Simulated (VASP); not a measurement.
Crystal: P.

```
P
1.0
     3.39142    0.00000    0.00000
    -1.69571    2.93705    0.00000
     0.00000    0.00000    6.06894
P
4
Direct
  0.00000 0.00000 0.00000
  0.00000 0.00000 0.50000
  0.33333 0.66667 0.75000
  0.66667 0.33333 0.25000
```

This isn't the form of P at room conditions, which is orthorhombic.

* Program: VASP 6.6.1
* Task: relaxation of cell and atoms
* Functional: PBE
* Potentials or basis: VASP PAW PBE potentials, release 64 (P)
* Cutoff: 600 eV
* k mesh: 15 × 15 × 8
* Occupations: gaussian, width 0.1 eV
* Spin: no spin polarisation

At the start: pressure 0.7 GPa; volume 15.11 Å³/atom.

**Question.** Where does the relaxation end?

**Answer.** Over 6 steps the energy falls by 9.1 meV/atom and the volume is 15.10 Å³/atom (-0.1 %); space group P6_3/mmc (No. 194, to 0.1 Å) before and after.

The path:
```csv
step,energy change (eV),largest force (eV/Å),pressure (GPa),volume (Å³)
1,0.0000,0.0000,0.69,60.45
2,-0.0336,0.0000,-0.79,61.00
3,-0.0341,0.0000,-1.02,61.08
4,-0.0364,0.0000,0.15,60.27
5,-0.0365,0.0000,-0.04,60.40
6,-0.0365,0.0000,0.00,60.38
```

Final structure:
```xyz
4
Lattice="3.3439 0.0000 0.0000 -1.6719 2.8959 0.0000 0.0000 0.0000 6.2357" Properties=species:S:1:pos:R:3 pbc="T T T"
P     3.3439    0.0000    0.0000
P     3.3439    0.0000    3.1178
P     0.0000    1.9306    4.6768
P     1.6719    0.9653    1.5589
```

Cost: the PBE cell relaxation behind this (4 atoms in its input) took 9.1 min of wall time on one MPI rank of Intel Xeon 8259CL. Launch command: `mpirun -np 1 vasp_std > vasp.out`. The host was shared with other jobs, which can slow a run.
